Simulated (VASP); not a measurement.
Here is a VASP 6.6.1 calculation.

File INCAR:

```
SYSTEM = KTaGa3
  PREC = Accurate
  ENCUT = 400
  EDIFF = 1E-6
  ISMEAR = 0
  SIGMA = 0.1
  LREAL = .FALSE.
  LASPH = .TRUE.
  NELM = 120
  ALGO = Normal
  ISIF = 2
  LWAVE = .FALSE.
  LCHARG = .FALSE.
  GGA = PE
  NBANDS = 38
  GGA_COMPAT = .FALSE.
```

The input KPOINTS:

```
regular mesh
0
G
  3 3 3
  0 0 0
```

Contents of POSCAR:

```
KTaGa3
1.0
    4.9569120000      0.0000000000      0.0000000000
    0.0000000000      4.9569120000      0.0000000000
    0.0000000000      0.0000000000      4.9569120000
K Ta Ga
1 1 3
Direct
   -0.0546539862     -0.0760400830      0.0026905864
    0.5043018718      0.5071730142      0.5062308954
    0.5399327242      0.5240462207      0.0012901177
   -0.0017133651      0.4365393213      0.4817156326
    0.4476075024      0.0125886842      0.5120399555
```

Potentials or basis: VASP PAW PBE potentials, release 64 (K_sv, Ta_pv, Ga_d).

The run is started by

```sh
$ cat potpaw_PBE.64/K_sv/POTCAR potpaw_PBE.64/Ta_pv/POTCAR potpaw_PBE.64/Ga_d/POTCAR > POTCAR
$ mpirun -np 1 vasp_std > vasp.out
```

(1) Estimate the pressure.

(2) Predict the band gap on the k mesh.

(3) Estimate the largest force.

Answers

(1) 7.6 GPa.

(2) zero (an odd number of electrons rules out a gap without spin polarisation).

(3) 1.235 eV/Å.

Caveat: the k points lie up to 0.42 Å⁻¹ apart, too coarse for converged energies and pressures of a metal; spin-orbit coupling is left out, which moves the levels of the heavy elements; forces of over 1 eV/Å act on the atoms, so gaps and moduli don't describe the material at rest.

Timing: the PBE single point behind this (5 atoms in its input) took 51 s of wall time on one MPI rank of Intel Xeon 8481C. The host was shared with other jobs, which can slow a run.
